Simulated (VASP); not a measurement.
# BW16 (a cell with a defect) in VASP: a series of runs

Runs on BW16 (a cell with a defect). Level: LDA. Tasks: single point.

Program: VASP 6.6.1. These are calculated values, not measurements. Logs are shortened: lines on timing, memory, paths and dates and some standing lists are left out, and cuts for length are marked.

### Step 1. The cell of the first run

The cell holds a defect, 17 atoms: a = 6.320 Å, b = 6.320 Å, c = 6.320 Å, α = 90.00°, β = 90.00°, γ = 90.00°.

### Step 2. Single point, LDA

Contents of INCAR:

```
PREC     = Accurate       # precision mode
ENCUT    = 520            # plane-wave cutoff, eV
EDIFF    = 1E-6           # SCF threshold, eV
ISMEAR   = 0              # smearing method
SIGMA    = 0.05           # smearing width, eV
LREAL    = Auto         
LASPH    = T              # aspherical terms in the spheres
NELM     = 100            # most SCF steps
ALGO     = Normal         # electronic algorithm
ISIF     = 2              # what is computed and relaxed
LWAVE    = F              # write WAVECAR
LCHARG   = F              # write CHGCAR
NBANDS   = 128            # bands
```

Contents of KPOINTS:

```
Automatic mesh
0
Gamma
  3 3 3
```

Contents of POSCAR:

```
BW16
1.0
    6.3200000000      0.0000000000      0.0000000000
    0.0000000000      6.3200000000      0.0000000000
    0.0000000000      0.0000000000      6.3200000000
W B
16 1
Direct
    0.0169618671     -0.0095743671      0.0003523734
    0.4970998418     -0.0095439873      0.0003870253
    0.0169856013      0.5102488924      0.0003512658
    0.0049030063      0.0024134494      0.5003700949
    0.2569933544      0.2503231013      0.2488063291
    0.4970574367      0.5102357595      0.0003863924
    0.5091727848      0.0024571203      0.5003137658
    0.7570229430      0.2503419304      0.1968710443
    0.0049153481      0.4982322785      0.5003700949
    0.2570261076      0.7503629747      0.2541121835
    0.2570556962      0.2503219937      0.7519125000
    0.5091107595      0.4982435127      0.5003150316
    0.7570324367      0.7503333861      0.2487390823
    0.7570376582      0.2503446203      0.8038360759
    0.2570553797      0.7503634494      0.7466022152
    0.7569876582      0.7503348101      0.7519791139
    0.7570189873      0.2503232595      0.5003398734
```

Potentials or basis: VASP PAW LDA potentials, release 64 (W_sv, B).

Run with:

```console
cat potpaw_LDA.64/W_sv/POTCAR potpaw_LDA.64/B/POTCAR > POTCAR
mpirun -np 1 vasp_std > vasp.out
```

OUTCAR:

```text
PREC = Accurate
   ENCUT = 520
   EDIFF = 1E-6
   ISMEAR = 0
   LREAL = Auto
   LASPH = T
   NELM = 100
   ISIF = 2

 ion  position               nearest neighbor table
   1  0.017  0.990  0.000-  14 2.63   8 2.63  10 2.68  15 2.68   5 2.73  13 2.73  11 2.73  16 2.73
                             2 3.03   3 3.03   4 3.16   4 3.16   3 3.29   2 3.29
   2  0.497  0.990  0.000-   8 2.63  14 2.63  10 2.68  15 2.68  11 2.73   5 2.73  13 2.73  16 2.73
                             1 3.03   6 3.03   7 3.16   7 3.16   6 3.29   1 3.29
   3  0.017  0.510  0.000-  14 2.63   8 2.63  10 2.68  15 2.68   5 2.73  13 2.73  11 2.73  16 2.73
                             6 3.03   1 3.03   9 3.16   9 3.16   1 3.29   6 3.29
   4  0.005  0.002  0.500-  17 2.22  10 2.74  15 2.74   5 2.74  13 2.74  16 2.74  11 2.74  14 2.93
                             8 2.93   7 3.13   9 3.13   1 3.16   1 3.16   9 3.19   7 3.19
   5  0.257  0.250  0.249-   1 2.73   2 2.73   3 2.73   6 2.73  12 2.74   9 2.74   7 2.74   4 2.74
                            11 3.14  10 3.16  10 3.16   8 3.18   8 3.18  11 3.18
   6  0.497  0.510  0.000-   8 2.63  14 2.63  10 2.68  15 2.68  11 2.73   5 2.73  13 2.73  16 2.73
                             3 3.03   2 3.03  12 3.16  12 3.16   2 3.29   3 3.29
   7  0.509  0.002  0.500-  17 2.22  10 2.74  15 2.74   5 2.74  13 2.74  11 2.74  16 2.74   8 2.93
                            14 2.93   4 3.13  12 3.13   2 3.16   2 3.16  12 3.19   4 3.19
   8  0.757  0.250  0.197-  17 1.92  14 2.48   2 2.63   6 2.63   1 2.63   3 2.63   7 2.93  12 2.93
                             9 2.93   4 2.93   5 3.18  13 3.18  13 3.18   5 3.18
   9  0.005  0.498  0.500-  17 2.22  10 2.74  15 2.74   5 2.74  11 2.74  13 2.74  16 2.74  14 2.93
                             8 2.93  12 3.13   4 3.13   3 3.16   3 3.16   4 3.19  12 3.19
  10  0.257  0.750  0.254-   6 2.68   1 2.68   2 2.68   3 2.68  12 2.74   4 2.74   7 2.74   9 2.74
                            15 3.11   5 3.16  13 3.16  13 3.16   5 3.16  15 3.21
  11  0.257  0.250  0.752-   2 2.73   6 2.73   1 2.73   3 2.73  12 2.74   7 2.74   9 2.74   4 2.74
                             5 3.14  15 3.16  15 3.16  14 3.18  14 3.18   5 3.18
  12  0.509  0.498  0.500-  17 2.22  10 2.74  15 2.74   5 2.74  11 2.74  13 2.74  16 2.74   8 2.93
                            14 2.93   7 3.13   9 3.13   6 3.16   6 3.16   9 3.19   7 3.19
  13  0.757  0.750  0.249-   2 2.73   1 2.73   3 2.73   6 2.73   7 2.74   4 2.74  12 2.74   9 2.74
                            16 3.14  10 3.16  10 3.16   8 3.18   8 3.18  16 3.18
  14  0.757  0.250  0.804-  17 1.92   8 2.48   1 2.63   3 2.63   2 2.63   6 2.63   9 2.93   4 2.93
                             7 2.93  12 2.93  11 3.18  16 3.18  16 3.18  11 3.18
  15  0.257  0.750  0.747-   1 2.68   6 2.68   2 2.68   3 2.68   4 2.74  12 2.74   7 2.74   9 2.74
                            10 3.11  16 3.16  11 3.16  11 3.16  16 3.16  10 3.21
  16  0.757  0.750  0.752-   2 2.73   6 2.73   1 2.73   3 2.73   4 2.74   7 2.74  12 2.74   9 2.74
                            13 3.14  15 3.16  15 3.16  14 3.18  14 3.18  13 3.18
  17  0.757  0.250  0.500-   8 1.92  14 1.92   7 2.22   4 2.22   9 2.22  12 2.22

  LATTYP: Found a simple cubic cell.
 ALAT       =     6.3200000000

  Lattice vectors:

 A1 = (   6.3200000000,   0.0000000000,   0.0000000000)
 A2 = (   0.0000000000,   6.3200000000,   0.0000000000)
 A3 = (   0.0000000000,   0.0000000000,   6.3200000000)

Analysis of symmetry for initial positions (statically):
=====================================================================
 Subroutine PRICEL returns:
 Original cell was already a primitive cell.
[... 166 lines left out ...]
   GGA     = CA    functional components
   LHFCALC =     F    Hartree Fock is set to
   AEXX    =    0.0000 exact exchange contribution
   IVDW    =     0    specifies the selected vdW correction
   LEPSILON=     F    determine dielectric tensor
   LRPA    =     F    only Hartree local field effects (RPA)
 non-spin polarized calculation
 Gauss-broadening in eV      SIGMA  =   0.05
  energy-cutoff  :      520.00
  volume of cell :      252.44
 maximum number of plane-waves:      6859
   NGX = 23   NGY = 23   NGZ = 23

 number of electron     226.9999994 magnetization

 Free energy of the ion-electron system (eV)
  ---------------------------------------------------
  ext. energy  EPLUGINS =         0.00000000
  ---------------------------------------------------
  free energy    TOTEN  =      -230.85075494 eV

  energy without entropy =     -230.84026574  energy(sigma->0) =     -230.84551034

 E-fermi :  11.5671     XC(G=0): -13.9465

 val. band max:       11.5152137939   @ k =   0.3333   0.0000   0.3333
 cond. band min:      11.5830144800   @ k =   0.3333   0.0000   0.0000
 fundamental gap:      0.0678006861
 Fermi energy:        11.5671226191

 k-point     1 :       0.0000    0.0000    0.0000
  band No.  band energies     occupation
      1     -62.0813      2.00000
      2     -62.0038      2.00000
      3     -62.0037      2.00000
      4     -61.9939      2.00000
      5     -61.9687      2.00000
      6     -61.9599      2.00000
[... 1781 lines left out ...]
    124      13.4361      0.00000
    125      13.6446      0.00000
 [bands above 125 left out]

------------------------ aborting loop because EDIFF is reached ----------------------------------------

  FORCE on cell =-STRESS in cart. coord.  units (eV):
  Direction    XX          YY          ZZ          XY          YZ          ZX
  --------------------------------------------------------------------------------------
  -------------------------------------------------------------------------------------
  Total        3.3092732      3.3069152     23.9258870      0.0023781     -0.0009891      0.0078817
  in kB       21.0035143     20.9885485    151.8544049      0.0150935     -0.0062779      0.0500243
  external PRESSURE =      64.6154893 kB  Pullay stress =       0.0000000 kB

 VOLUME and BASIS-vectors are now :
 -----------------------------------------------------------------------------
  energy-cutoff  :      520.00
  volume of cell :      252.44
      direct lattice vectors                 reciprocal lattice vectors
     6.320000000  0.000000000  0.000000000     0.158227848  0.000000000  0.000000000
     0.000000000  6.320000000  0.000000000     0.000000000  0.158227848  0.000000000
     0.000000000  0.000000000  6.320000000     0.000000000  0.000000000  0.158227848

 POSITION                                       TOTAL-FORCE (eV/Angst)
 -----------------------------------------------------------------------------------
      0.10720      6.25949      0.00223        -0.010821      0.007632     -0.000541
      3.14167      6.25968      0.00245         0.007765      0.006206     -0.004636
      0.10735      3.22477      0.00222        -0.015655     -0.007540     -0.001303
      0.03099      0.01525      3.16234        -0.009106      0.012913     -0.000387
      1.62420      1.58204      1.57246         0.002291      0.001687      0.004050
      3.14140      3.22469      0.00244         0.011820     -0.007065     -0.004338
[... 9 lines left out ...]
      4.78416      4.74212      4.75251         0.004535     -0.000665     -0.011168
      4.78436      1.58204      3.16215         0.004614      0.002434      0.003978
 -----------------------------------------------------------------------------------
    total drift:                               -0.025645     -0.000689      0.003621

  FREE ENERGIE OF THE ION-ELECTRON SYSTEM (eV)
  ---------------------------------------------------
  free  energy   TOTEN  =      -230.8507549414 eV

  energy  without entropy=     -230.8402657418  energy(sigma->0) =     -230.84551034
```

Wall time 9.8 min (1 thread of Intel Xeon Platinum 8559C (Emerald Rapids), shared host); peak memory 0.44 GiB.

Results:

```
Free energy            : -230.8508 eV
Pressure               : 6.5 GPa
Largest force          : 0.085 eV/Å
Band gap on the k mesh : zero (an odd number of electrons rules out a gap without spin polarisation)
```

Forces on the atoms (eV/Å):
```
W   -0.011  0.008 -0.001
W    0.008  0.006 -0.005
W   -0.016 -0.008 -0.001
W   -0.009  0.013  0.000
W    0.002  0.002  0.004
W    0.012 -0.007 -0.004
W    0.005  0.011  0.005
W    0.004  0.002  0.083
W   -0.012 -0.011  0.000
W   -0.001 -0.004  0.016
W   -0.002  0.002 -0.004
W    0.012 -0.013  0.005
W    0.001 -0.001  0.011
W    0.000  0.002 -0.085
W   -0.003 -0.003 -0.016
W    0.005 -0.001 -0.011
B    0.005  0.002  0.004
```

Stress tensor (GPa, compression positive):
```
 2.10  0.00  0.01
 0.00  2.10  0.00
 0.01  0.00 15.19
```

Caveat: spin-orbit coupling is left out, which moves the levels of the heavy elements.

### Step 3. Single point, LDA

Contents of INCAR:

```
PREC = Accurate ; ENCUT = 520
EDIFF = 1E-6 ; ISMEAR = 0
SIGMA = 0.05 ; LREAL = Auto
LASPH = True ; NELM = 80
ALGO = Normal ; ISIF = 2
LWAVE = False ; LCHARG = False
GGA = CA ; NBANDS = 128
```

Contents of KPOINTS:

```
regular mesh
0
Gamma
  3 3 3
```

Contents of POSCAR:

```
BW16
1.0
    6.3200000000      0.0000000000      0.0000000000
    0.0000000000      6.3200000000      0.0000000000
    0.0000000000      0.0000000000      6.3200000000
W B
16 1
Direct
   -0.0001194256      0.0024552769      0.0093919465
    0.4998873753     -0.0095143129     -0.0024909325
   -0.0001216109      0.4981457632      0.0093792586
   -0.0000923872      0.0024218360      0.5051367755
    0.3033150784      0.2503156841      0.2570862970
    0.4998859996      0.5101372148     -0.0024953101
    0.4998956176     -0.0095166101      0.5170983939
    0.6964657792      0.2502899143      0.2574923650
   -0.0000945785      0.4981823127      0.5051463185
    0.2513825797      0.7503043769      0.2573272803
    0.2514443932      0.2503080386      0.7571726471
    0.4998945786      0.5101298603      0.5170965563
    0.7483975678      0.7502916908      0.2572877058
    0.7483340762      0.2503104501      0.7573747845
    0.2462550723      0.7503085748      0.7573344644
    0.7535370404      0.7503123993      0.7572691993
    0.9998908239      0.2502948302      0.2572813099
```

Potentials or basis: VASP PAW LDA potentials, release 64 (W_sv, B).

Run with:

```console
cat potpaw_LDA.64/W_sv/POTCAR potpaw_LDA.64/B/POTCAR > POTCAR
mpirun -np 1 vasp_std > vasp.out
```

Wall time 31 min (1 thread of Intel Xeon 8259CL, shared host); peak memory 0.44 GiB.

The run converged. Its results:

```
Free energy            : -230.8507 eV
Pressure               : 6.5 GPa
Largest force          : 0.080 eV/Å
Band gap on the k mesh : zero (an odd number of electrons rules out a gap without spin polarisation)
```

Forces in eV/Å, atoms in the order of the input:
```
W   -0.001  0.005  0.005
W    0.005 -0.006 -0.013
W   -0.001 -0.005  0.007
W    0.002  0.008 -0.002
W   -0.078 -0.001  0.020
W    0.006  0.006 -0.013
W   -0.005 -0.008  0.009
W    0.077  0.002 -0.016
W    0.001 -0.007 -0.004
W    0.005 -0.001 -0.004
W   -0.002 -0.001  0.009
W   -0.004  0.008  0.008
W   -0.005  0.000  0.000
W    0.002 -0.001 -0.005
W   -0.026  0.000 -0.006
W    0.025 -0.001  0.003
B    0.000  0.001  0.003
```

Stress tensor (GPa, compression positive):
```
15.20  0.00 -0.01
 0.00  2.10  0.00
-0.01  0.00  2.09
```

Levels at points of the mesh, in eV from the Fermi level:
```
           k point  band 111  band 112  band 113  band 114  band 115  band 116
(0.00, 0.00, 0.00)     -0.32     -0.32      0.20      0.68      0.72      0.72
```

Caveat: spin-orbit coupling is left out, which moves the levels of the heavy elements.

The gap in the log of VASP goes by the Fermi energy; the results here count the filled bands.